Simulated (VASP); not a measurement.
# SiGe3 (P-6m2) in VASP: further runs, part 2 of 2

VASP 6.6.1. The steps go on from the part before.

## 3. Single point, PBE

File INCAR:

```
SYSTEM = SiGe3
ALGO = Normal ; EDIFF = 1E-7
ENCUT = 520 ; GGA = PE
ISIF = 2 ; ISMEAR = 0
LASPH = .TRUE. ; LCHARG = .FALSE.
LREAL = .FALSE. ; LWAVE = .FALSE.
NBANDS = 31 ; NELM = 100
PREC = Accurate ; SIGMA = 0.1
```

File KPOINTS:

```
k-points
0
G
  18 18 6
  0 0 0
```

File POSCAR:

```
SiGe3
1.0
    2.9554374053      0.0000000000      0.0000000000
   -1.4777187026      2.5594838723      0.0000000000
    0.0000000000      0.0000000000      9.6433819301
Si Ge
1 3
Direct
    0.3333333333      0.6666666667      0.0000000000
    0.6666666667      0.3333333333      0.2365704239
    0.6666666667      0.3333333333      0.7634295761
    0.3333333333      0.6666666667      0.5000000000
```

Potentials or basis: VASP PAW PBE potentials, release 64 (Si, Ge_d).

The run is started by

```bash
$ cat potpaw_PBE.64/Si/POTCAR potpaw_PBE.64/Ge_d/POTCAR > POTCAR
$ mpirun -np 1 vasp_std > vasp.out
```

OUTCAR:

```text
SYSTEM = SiGe3
   EDIFF = 1E-7
   ENCUT = 520
   GGA = PE
   ISIF = 2
   ISMEAR = 0
   LASPH = .TRUE.
   LREAL = .FALSE.
   NELM = 100
   PREC = Accurate

 ion  position               nearest neighbor table
   1  0.333  0.667  0.000-   2 2.85   3 2.85   2 2.85   3 2.85   2 2.85   3 2.85
   2  0.667  0.333  0.237-   1 2.85   1 2.85   1 2.85
   3  0.667  0.333  0.763-   1 2.85   1 2.85   1 2.85
   4  0.333  0.667  0.500-

  LATTYP: Found a hexagonal cell.
 ALAT       =     2.9554374053
 C/A-ratio  =     3.2629288351

  Lattice vectors:

 A1 = (   2.9554374053,   0.0000000000,   0.0000000000)
 A2 = (  -1.4777187026,   2.5594838723,   0.0000000000)
 A3 = (   0.0000000000,   0.0000000000,   9.6433819301)

Analysis of symmetry for initial positions (statically):
=====================================================================
 Subroutine PRICEL returns:
 Original cell was already a primitive cell.

 Routine SETGRP: Setting up the symmetry group for a
 hexagonal supercell.

 Subroutine GETGRP returns: Found 12 space group operations
[... 168 lines left out ...]
  energy without entropy =      -17.30268317  energy(sigma->0) =      -17.30617597

 E-fermi :   7.1819     XC(G=0): -11.1673

 val. band max:        7.1769373404   @ k =   0.2778   0.2778   0.5000
 cond. band min:       7.1827519638   @ k =   0.0556   0.0556   0.1667
 fundamental gap:      0.0058146233
 Fermi energy:         7.1818539153

 k-point     1 :       0.0000    0.0000    0.0000
  band No.  band energies     occupation
      1     -17.5750      2.00000
      2     -17.5579      2.00000
      3     -17.5579      2.00000
      4     -17.5521      2.00000
      5     -17.5514      2.00000
      6     -17.5514      2.00000
[... 805 lines left out ...]
     30      12.4962      0.00000
     31      12.6739      0.00000

 [... further k-points ...]

------------------------ aborting loop because EDIFF is reached ----------------------------------------

  FORCE on cell =-STRESS in cart. coord.  units (eV):
  Direction    XX          YY          ZZ          XY          YZ          ZX
  --------------------------------------------------------------------------------------
  -------------------------------------------------------------------------------------
  Total        0.0182560      0.0182560      0.0072894      0.0000000      0.0000000     -0.0000000
  in kB        0.4009714      0.4009714      0.1601032      0.0000000      0.0000000     -0.0000000
  external PRESSURE =       0.3206820 kB  Pullay stress =       0.0000000 kB

 VOLUME and BASIS-vectors are now :
 -----------------------------------------------------------------------------
  energy-cutoff  :      520.00
  volume of cell :       72.95
      direct lattice vectors                 reciprocal lattice vectors
     2.955437405  0.000000000  0.000000000     0.338359391  0.195351885  0.000000000
    -1.477718703  2.559483872  0.000000000     0.000000000  0.390703771  0.000000000
     0.000000000  0.000000000  9.643381930     0.000000000  0.000000000  0.103698060

 POSITION                                       TOTAL-FORCE (eV/Angst)
 -----------------------------------------------------------------------------------
     -0.00000      1.70632      0.00000        -0.000000     -0.000000      0.000000
      1.47772      0.85316      2.28134         0.000000      0.000000      0.000847
      1.47772      0.85316      7.36204        -0.000000     -0.000000     -0.000847
     -0.00000      1.70632      4.82169        -0.000000     -0.000000      0.000000
 -----------------------------------------------------------------------------------
    total drift:                               -0.000000      0.000000      0.000000

  FREE ENERGIE OF THE ION-ELECTRON SYSTEM (eV)
  ---------------------------------------------------
  free  energy   TOTEN  =       -17.3096687647 eV

  energy  without entropy=      -17.3026831659  energy(sigma->0) =      -17.30617597
```

OSZICAR:

```text
N       E                     dE             d eps       ncg     rms          rms(c)
DAV:   1     0.382281386823E+03    0.38228E+03   -0.22140E+04 10828   0.395E+03
DAV:   2     0.490102715616E+02   -0.33327E+03   -0.32008E+03  9176   0.795E+02
DAV:   3    -0.142212507555E+02   -0.63232E+02   -0.61830E+02 10687   0.187E+02
DAV:   4    -0.173271702089E+02   -0.31059E+01   -0.30927E+01 10725   0.470E+01
DAV:   5    -0.173918754682E+02   -0.64705E-01   -0.64670E-01 10382   0.778E+00    0.282E+00
DAV:   6    -0.173293694493E+02    0.62506E-01   -0.15274E-01 13665   0.601E+00    0.161E+00
DAV:   7    -0.173145142254E+02    0.14855E-01   -0.62011E-02 11831   0.324E+00    0.786E-01
DAV:   8    -0.173095244935E+02    0.49897E-02   -0.23215E-02 11269   0.191E+00    0.147E-01
DAV:   9    -0.173097140858E+02   -0.18959E-03   -0.36886E-03 10900   0.736E-01    0.119E-01
DAV:  10    -0.173097074836E+02    0.66022E-05   -0.11348E-03 12282   0.686E-01    0.499E-02
DAV:  11    -0.173096732844E+02    0.34199E-04   -0.12869E-04 11647   0.555E-01    0.106E-02
DAV:  12    -0.173096669253E+02    0.63591E-05   -0.70038E-05 12275   0.129E-01    0.929E-03
DAV:  13    -0.173096686346E+02   -0.17093E-05   -0.79447E-06 10738   0.982E-02    0.172E-03
DAV:  14    -0.173096689801E+02   -0.34546E-06   -0.18603E-06 11531   0.425E-02    0.961E-04
DAV:  15    -0.173096687617E+02    0.21834E-06   -0.10871E-07  5773   0.182E-02    0.231E-04
DAV:  16    -0.173096687647E+02   -0.29549E-08   -0.21903E-07  6429   0.107E-02
   1 F= -.17309669E+02 E0= -.17306176E+02  d E =-.698560E-02
```

stdout:

```text
POSCAR found type information on POSCAR SiGe
 POSCAR found :  2 types and       4 ions
 scaLAPACK will be used
 LDA part: xc-table for (Slater+PW92), standard interpolation
 POSCAR, INCAR and KPOINTS ok, starting setup
 FFT: planning ... GRIDC
 FFT: planning ... GRID_SOFT
 FFT: planning ... GRID
 WAVECAR not read
 entering main loop
```

Run time: 1.9 min. Hardware: 1 thread of Intel Xeon 6975P-C (Granite Rapids), shared host; peak memory 0.38 GiB.

What came out:

| Item | Value |
| --- | --- |
| Free energy | -17.3097 eV |
| Pressure | 0.0 GPa |
| Band gap on the k mesh | zero (bands 23 and 24 overlap by 9.14 eV) |

Levels at points of the mesh, in eV from the Fermi level:
| k point | band 19 | band 20 | band 21 | band 22 | band 23 | band 24 | band 25 | band 26 | band 27 | band 28 |
| --- | --- | --- | --- | --- | --- | --- | --- | --- | --- | --- |
| (0.00, 0.00, 0.00) | -7.61 | -5.62 | 1.22 | 1.35 | 6.64 | 6.64 | 7.95 | 7.95 | 8.06 | 8.06 |
| (0.50, 0.00, 0.00) | -6.55 | -5.03 | -4.90 | -2.34 | -1.51 | -0.96 | 1.16 | 2.58 | 4.19 | 4.29 |
| (0.00, 0.00, 0.50) | -9.15 | -3.12 | -2.68 | 5.51 | 6.50 | 6.71 | 6.71 | 7.54 | 7.54 | 8.39 |
| (0.50, 0.00, 0.50) | -6.64 | -4.67 | -4.06 | -3.54 | -2.84 | 1.40 | 2.00 | 2.74 | 3.23 | 3.37 |

The gap in the log of VASP goes by the Fermi energy; the results here count the filled bands.